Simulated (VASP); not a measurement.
Write the native input for VASP 6.6.1 that does the following.

* Task: single point
* Functional: PBE
* Potentials or basis: VASP PAW PBE potentials, release 64 (Ga_d, N)
* Cutoff: 520 eV
* k mesh: 12 × 12 × 1
* Occupations: gaussian, width 0.02 eV
* Spin: no spin polarisation
* Dipole correction: yes
* Further INCAR settings: ALGO = Normal; EDIFF = 1e-06; NBANDS = 16; NELMDL = -8

The structure of GaN lies in POSCAR:

```
GaN
1.0
    3.2190000000      0.0000000000      0.0000000000
   -1.6095000000      2.7877357748      0.0000000000
    0.0000000000      0.0000000000     28.0000000000
Ga N
1 1
Direct
    0.3333333333      0.6666666667      0.5051071429
    0.6666666667      0.3333333333      0.4948928571
```

The input as run:

INCAR

```
PREC = Accurate ; ENCUT = 520
EDIFF = 1E-6 ; ISMEAR = 0
SIGMA = 0.02 ; LREAL = F
LASPH = T ; NELM = 120
ALGO = Normal ; ISIF = 2
LWAVE = F ; LCHARG = T
LDIPOL = T ; IDIPOL = 3
DIPOL = 0.5 0.5 0.500 ; GGA = PE
LELF = T ; LVHAR = T
LVACPOTAV = T ; NBANDS = 16
GGA_COMPAT = F ; NELMDL = -8
```

KPOINTS

```
regular mesh
0
Gamma
  12 12 1
```

Potentials or basis: VASP PAW PBE potentials, release 64 (Ga_d, N).

Command:

```sh
$ cat potpaw_PBE.64/Ga_d/POTCAR potpaw_PBE.64/N/POTCAR > POTCAR
$ mpirun -np 1 vasp_std > vasp.out
```

Results of the run:

- Largest force: 1.078 eV/Å
- Band gap on the k mesh: 2.01 eV (least direct gap 2.17 eV)

Run time: 2 min on 1 thread of Intel Xeon 8481C, with other jobs on the host, peak memory 0.34 GiB.
